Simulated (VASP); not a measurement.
# CoSi (P2_13) in VASP: single point with r2SCAN

Aim: the single point of CoSi with r2SCAN.

All numbers are computed with VASP 6.6.1; they aren't measurements. Logs are shortened: lines on timing, memory, paths and dates and some standing lists are left out, and cuts for length are marked.

### Step 1. The cell of the first run

The structure is cubic, space group P2_13 (No. 198). Conventional cell: a = 4.383 Å, b = 4.383 Å, c = 4.383 Å, α = 90.00°, β = 90.00°, γ = 90.00°. Within 3.0 Å of Co (site symmetry 3) lie 7 Si at 2.29 to 2.40 Å and 6 Co at 2.70 Å. Within 3.0 Å of Si (site symmetry 3) lie 7 Co at 2.29 to 2.40 Å and 6 Si at 2.71 Å.

### Step 2. Single point, r2SCAN

POSCAR

```
CoSi
1.0
    4.3830698129      0.0000000000      0.0000000000
    0.0000000000      4.3830698129      0.0000000000
    0.0000000000      0.0000000000      4.3830698129
Co Si
4 4
Direct
    0.1456829124      0.1456829124      0.1456829124
    0.3543170876      0.8543170876      0.6456829124
    0.6456829124      0.3543170876      0.8543170876
    0.8543170876      0.6456829124      0.3543170876
    0.8436091625      0.8436091625      0.8436091625
    0.6563908375      0.1563908375      0.3436091625
    0.3436091625      0.6563908375      0.1563908375
    0.1563908375      0.3436091625      0.6563908375
```

INCAR.step1

```
ALGO     = Normal         # electronic algorithm
EDIFF    = 1E-4           # SCF threshold, eV
ENCUT    = 520            # plane-wave cutoff, eV
GGA      = PE             # functional
ISMEAR   = 0              # smearing method
LASPH    = True           # aspherical terms in the spheres
LCHARG   = False          # write CHGCAR
LREAL    = False          # projectors in reciprocal space
LWAVE    = True           # write WAVECAR
NBANDS   = 36             # bands
NELM     = 80             # most SCF steps
PREC     = Accurate       # precision mode
SIGMA    = 0.1            # smearing width, eV
```

INCAR.step2

```
ALGO     = Normal         # electronic algorithm
EDIFF    = 1E-6           # SCF threshold, eV
ENCUT    = 520            # plane-wave cutoff, eV
ISIF     = 2              # what is computed and relaxed
ISMEAR   = 0              # smearing method
ISTART   = 1            
LASPH    = True           # aspherical terms in the spheres
LCHARG   = False          # write CHGCAR
LMIXTAU  = True         
LREAL    = False          # projectors in reciprocal space
LWAVE    = False          # write WAVECAR
METAGGA  = R2SCAN         # meta-GGA
NBANDS   = 36             # bands
NELM     = 80             # most SCF steps
PREC     = Accurate       # precision mode
SIGMA    = 0.1            # smearing width, eV
```

KPOINTS

```
k-points
0
Gamma
  8 8 8
```

Potentials or basis: VASP PAW PBE potentials, release 64 (Co, Si).

Launch:

```sh
$ cat potpaw_PBE.64/Co/POTCAR potpaw_PBE.64/Si/POTCAR > POTCAR
$ cp INCAR.step1 INCAR
$ mpirun -np 1 vasp_std > vasp.out
$ cp INCAR.step2 INCAR
$ mpirun -np 1 vasp_std > vasp.out
```

OUTCAR:

```text
EDIFF = 1E-6
   ENCUT = 520
   ISIF = 2
   ISMEAR = 0
   ISTART = 1
   LASPH = True
   LREAL = False
   METAGGA = R2SCAN
   NELM = 80
   PREC = Accurate

 ion  position               nearest neighbor table
   1  0.146  0.146  0.146-   5 2.29   6 2.31   7 2.31   8 2.31   7 2.40   8 2.40   6 2.40   3 2.70
                             4 2.70   2 2.70   2 2.70   4 2.70   3 2.70
   2  0.354  0.854  0.646-   6 2.29   5 2.31   7 2.31   8 2.31   7 2.40   8 2.40   5 2.40   1 2.70
                             1 2.70   3 2.70   3 2.70   4 2.70   4 2.70
   3  0.646  0.354  0.854-   7 2.29   6 2.31   5 2.31   8 2.31   8 2.40   6 2.40   5 2.40   1 2.70
                             4 2.70   2 2.70   2 2.70   4 2.70   1 2.70
   4  0.854  0.646  0.354-   8 2.29   6 2.31   7 2.31   5 2.31   6 2.40   5 2.40   7 2.40   1 2.70
                             3 2.70   2 2.70   1 2.70   2 2.70   3 2.70
   5  0.844  0.844  0.844-   1 2.29   2 2.31   3 2.31   4 2.31   3 2.40   4 2.40   2 2.40   6 2.71
                             7 2.71   8 2.71   6 2.71   8 2.71   7 2.71
   6  0.656  0.156  0.344-   2 2.29   1 2.31   3 2.31   4 2.31   3 2.40   4 2.40   1 2.40   8 2.71
                             5 2.71   5 2.71   7 2.71   7 2.71   8 2.71
   7  0.344  0.656  0.156-   3 2.29   2 2.31   1 2.31   4 2.31   4 2.40   2 2.40   1 2.40   8 2.71
                             5 2.71   8 2.71   6 2.71   6 2.71   5 2.71
   8  0.156  0.344  0.656-   4 2.29   2 2.31   3 2.31   1 2.31   2 2.40   1 2.40   3 2.40   7 2.71
                             5 2.71   7 2.71   5 2.71   6 2.71   6 2.71

  LATTYP: Found a simple cubic cell.
 ALAT       =     4.3830698129

  Lattice vectors:

 A1 = (   4.3830698129,   0.0000000000,   0.0000000000)
 A2 = (   0.0000000000,   4.3830698129,   0.0000000000)
 A3 = (   0.0000000000,   0.0000000000,   4.3830698129)

Analysis of symmetry for initial positions (statically):
=====================================================================
 Subroutine PRICEL returns:
 Original cell was already a primitive cell.

 Routine SETGRP: Setting up the symmetry group for a
 simple cubic supercell.

 Subroutine GETGRP returns: Found 12 space group operations
 (whereof  3 operations were pure point group operations)
 out of a pool of 48 trial point group operations.

The static configuration has the point symmetry C_3 .
 The point group associated with its full space group is T   .

Analysis of symmetry for dynamics (positions and initial velocities):
=====================================================================
 Subroutine PRICEL returns:
 Original cell was already a primitive cell.

 Routine SETGRP: Setting up the symmetry group for a
 simple cubic supercell.

 Subroutine GETGRP returns: Found 12 space group operations
 (whereof  3 operations were pure point group operations)
 out of a pool of 48 trial point group operations.

The dynamic configuration has the point symmetry C_3 .
 The point group associated with its full space group is T   .

 Subroutine INISYM returns: Found 12 space group operations
 (whereof  3 operations are pure point group operations),
 and found     1 'primitive' translations

----------------------------------------------------------------------------------------

                                     Primitive cell

  volume of cell :      84.2045

  direct lattice vectors                    reciprocal lattice vectors
     4.383069813  0.000000000  0.000000000     0.228150598  0.000000000  0.000000000
     0.000000000  4.383069813  0.000000000     0.000000000  0.228150598  0.000000000
     0.000000000  0.000000000  4.383069813     0.000000000  0.000000000  0.228150598

  length of vectors
     4.383069813  4.383069813  4.383069813     0.228150598  0.228150598  0.228150598

  position of ions in fractional coordinates (direct lattice)
     0.145682912  0.145682912  0.145682912
     0.354317088  0.854317088  0.645682912
     0.645682912  0.354317088  0.854317088
     0.854317088  0.645682912  0.354317088
     0.843609163  0.843609163  0.843609163
     0.656390837  0.156390837  0.343609163
     0.343609163  0.656390837  0.156390837
     0.156390837  0.343609163  0.656390837

  ion indices of the primitive-cell ions
   primitive index   ion index
                 1           1
                 2           2
                 3           3
                 4           4
                 5           5
                 6           6
                 7           7
                 8           8

----------------------------------------------------------------------------------------

 KPOINTS: k-points

Automatic generation of k-mesh.
 Grid dimensions read from file:
 generate k-points for:    8    8    8

 Generating k-lattice:

  Cartesian coordinates                     Fractional coordinates (reciprocal lattice)
     0.028518825  0.000000000  0.000000000     0.125000000  0.000000000  0.000000000
     0.000000000  0.028518825  0.000000000     0.000000000  0.125000000  0.000000000
     0.000000000  0.000000000  0.028518825     0.000000000  0.000000000  0.125000000

  Length of vectors
     0.028518825  0.028518825  0.028518825

  Shift w.r.t. Gamma in fractional coordinates (k-lattice)
     0.000000000  0.000000000  0.000000000

 Subroutine IBZKPT returns following result:
 ===========================================

 Found     45 irreducible k-points:

 Following reciprocal coordinates:
            Coordinates               Weight
  0.000000  0.000000  0.000000      1.000000
  0.125000  0.000000  0.000000      6.000000
  0.250000  0.000000  0.000000      6.000000
  0.375000  0.000000  0.000000      6.000000
  0.500000  0.000000  0.000000      3.000000
  0.125000  0.125000  0.000000     12.000000
[... 16 lines left out ...]
  0.250000  0.125000  0.125000     24.000000
  0.375000  0.125000  0.125000     24.000000
 [... further k-points ...]
   k-points           NKPTS =     45   k-points in BZ     NKDIM =     45   number of bands    NBANDS=     36
   number of dos      NEDOS =    301   number of ions     NIONS =      8
   total plane-waves  NPLWV =  46656
   dimension x,y,z NGX =    36 NGY =   36 NGZ =   36
   dimension x,y,z NGXF=    72 NGYF=   72 NGZF=   72
   ions per type =               4   4
   NGX,Y,Z   is equivalent  to a cutoff of  13.65, 13.65, 13.65 a.u.
   NGXF,Y,Z  is equivalent  to a cutoff of  27.31, 27.31, 27.31 a.u.
 SYSTEM =  unknown system
   PREC   = accura    normal or accurate (medium, high low for compatibility)
   ISTART =      1    job   : 0-new  1-cont  2-samecut
   ICHARG =      0    charge: 1-file 2-atom 10-const
   ISPIN  =      1    spin polarized calculation?
   LNONCOLLINEAR =      F non collinear calculations
   LSORBIT =      F    spin-orbit coupling
   LASPH  =      T    aspherical Exc in radial PAW
   ENCUT  =  520.0 eV  38.22 Ry    6.18 a.u.   8.15  8.15  8.15*2*pi/ulx,y,z
   NELM   =     80;   NELMIN=  2; NELMDL=  0     # of ELM steps
   EDIFF  = 0.1E-05   stopping-criterion for ELM
   LREAL  =      F    real-space projection
   EDIFFG = 0.1E-04   stopping-criterion for IOM
   NSW    =      0    number of steps for IOM
   IBRION =     -1    ionic relax: 0-MD 1-quasi-New 2-CG
   NFREE  =      0    steps in history (QN), initial steepest desc. (CG)
   ISIF   =      2    stress and relaxation
   ISYM   =      2    0-nonsym 1-usesym 2-fastsym
   POTIM  = 0.5000    time-step for ionic-motion
   TEBEG  =    0.0;   TEEND  =   0.0 temperature during run
   PSTRESS=    0.0 pullay stress
   NELECT =      52.0000    total number of electrons
   NUPDOWN=      -1.0000    fix difference up-down
   EMIN   =  10.00;   EMAX   =-10.00  energy-range for DOS
   EFERMI =   0.00;   METHOD = LEGACY
   ISMEAR =     0;   SIGMA  =   0.10  broadening in eV -4-tet -1-fermi 0-gaus
   EFERMI_NEDOS =   21; number of points for ismear=-14 and -15
   IALGO  =     38    algorithm
   IMIX   =      4    mixing-type and parameters
     AMIX     =   0.40;   BMIX     =  1.00
     AMIX_MAG =   1.60;   BMIX_MAG =  1.00
  volume/ion in A,a.u.               =      10.53        71.03
  Fermi-wavevector in a.u.,A,eV,Ry     =   1.394112  2.634489 26.443566  1.943547
  Thomas-Fermi vector in A             =   2.517692
   LORBIT       =      0    0 simple, 1 ext, 2 COOP (PROOUT), +10 PAW based schemes
   METAGGA = R2SCAN    functional components
   LHFCALC =     F    Hartree Fock is set to
   AEXX    =    0.0000 exact exchange contribution
   IVDW    =     0    specifies the selected vdW correction
   LEPSILON=     F    determine dielectric tensor
   LRPA    =     F    only Hartree local field effects (RPA)
 non-spin polarized calculation
 Gauss-broadening in eV      SIGMA  =   0.10
  energy-cutoff  :      520.00
  volume of cell :       84.20
 maximum number of plane-waves:      2301
 NGX is ok and might be reduce to    36
   NGX = 17   NGY = 17   NGZ = 17

 number of electron      51.9999986 magnetization

 Free energy of the ion-electron system (eV)
  ---------------------------------------------------
  ext. energy  EPLUGINS =         0.00000000
  ---------------------------------------------------
  free energy    TOTEN  =       -91.96636593 eV

  energy without entropy =      -91.96065885  energy(sigma->0) =      -91.96351239

 E-fermi :  12.5536     XC(G=0): -14.0899

 val. band max:       12.5527083000   @ k =   0.5000   0.5000   0.3750
 cond. band min:      12.6991897697   @ k =   0.3750   0.3750   0.3750
 fundamental gap:      0.1464814697
 Fermi energy:        12.5535924194

 k-point     1 :       0.0000    0.0000    0.0000
  band No.  band energies     occupation
      1      -2.1783      2.00000
      2       3.7653      2.00000
      3       3.7653      2.00000
      4       3.7653      2.00000
      5       6.5499      2.00000
      6       6.5499      2.00000
[... 28 lines left out ...]
     35      16.3709      0.00000
     36      17.7810      0.00000
[... 866 lines left out ...]
      6       6.4225      2.00000
[... 28 lines left out ...]
     35      17.7614      0.00000
     36      18.7307      0.00000

 [... further k-points ...]

------------------------ aborting loop because EDIFF is reached ----------------------------------------

  FORCE on cell =-STRESS in cart. coord.  units (eV):
  Direction    XX          YY          ZZ          XY          YZ          ZX
  --------------------------------------------------------------------------------------
  -------------------------------------------------------------------------------------
  Total        0.0379887      0.0379887      0.0379887      0.0000000      0.0000000      0.0000000
  in kB        0.7228191      0.7228191      0.7228191      0.0000000      0.0000000      0.0000000
  external PRESSURE =       0.7228191 kB  Pullay stress =       0.0000000 kB

 VOLUME and BASIS-vectors are now :
 -----------------------------------------------------------------------------
  energy-cutoff  :      520.00
  volume of cell :       84.20
      direct lattice vectors                 reciprocal lattice vectors
     4.383069813  0.000000000  0.000000000     0.228150598  0.000000000  0.000000000
     0.000000000  4.383069813  0.000000000     0.000000000  0.228150598  0.000000000
     0.000000000  0.000000000  4.383069813     0.000000000  0.000000000  0.228150598

 POSITION                                       TOTAL-FORCE (eV/Angst)
 -----------------------------------------------------------------------------------
      0.63854      0.63854      0.63854         0.002446      0.002446      0.002446
      1.55300      3.74453      2.83007        -0.002446     -0.002446      0.002446
      2.83007      1.55300      3.74453         0.002446     -0.002446     -0.002446
      3.74453      2.83007      1.55300        -0.002446      0.002446     -0.002446
      3.69760      3.69760      3.69760         0.001987      0.001987      0.001987
      2.87701      0.68547      1.50606        -0.001987     -0.001987      0.001987
      1.50606      2.87701      0.68547         0.001987     -0.001987     -0.001987
      0.68547      1.50606      2.87701        -0.001987      0.001987     -0.001987
 -----------------------------------------------------------------------------------
    total drift:                                0.000000      0.000000      0.000000

  FREE ENERGIE OF THE ION-ELECTRON SYSTEM (eV)
  ---------------------------------------------------
  free  energy   TOTEN  =       -91.9663659253 eV

  energy  without entropy=      -91.9606588460  energy(sigma->0) =      -91.96351239
```

Wall time 2.9 min (1 thread of Intel Xeon 6975P-C (Granite Rapids), shared host); peak memory 0.28 GiB.

Results:

```
Free energy            : -91.9664 eV
Pressure               : 0.1 GPa
Largest force          : 0.004 eV/Å
Band gap on the k mesh : zero (bands 26 and 27 overlap by 0.21 eV)
```

Forces on the atoms (eV/Å):
```
Co   0.002  0.002  0.002
Co  -0.002 -0.002  0.002
Co   0.002 -0.002 -0.002
Co  -0.002  0.002 -0.002
Si   0.002  0.002  0.002
Si  -0.002 -0.002  0.002
Si   0.002 -0.002 -0.002
Si  -0.002  0.002 -0.002
```

Levels at points of the mesh, in eV from the Fermi level:
```tsv
k point	band 22	band 23	band 24	band 25	band 26	band 27	band 28	band 29	band 30	band 31
(0.00, 0.00, 0.00)	-1.05	-0.90	-0.90	-0.03	-0.03	-0.03	2.84	2.84	2.84	3.12
(0.50, 0.00, 0.00)	-1.18	-0.74	-0.74	-0.54	-0.54	1.07	1.07	1.69	1.69	4.58
(0.50, 0.50, 0.00)	-1.64	-1.13	-1.13	-0.07	-0.07	0.66	0.66	2.26	2.26	2.73
(0.50, 0.50, 0.50)	-1.37	-1.37	-1.37	-0.23	-0.23	-0.23	-0.23	6.07	6.07	6.07
```

Caveat: the PAW data sets were made with another functional, which shifts forces and pressure a little; the run has no spin polarisation. Spin polarisation is off, so any magnetic state and its effect on volume and gap are missing.

The gap in the log of VASP goes by the Fermi energy; the results here count the filled bands.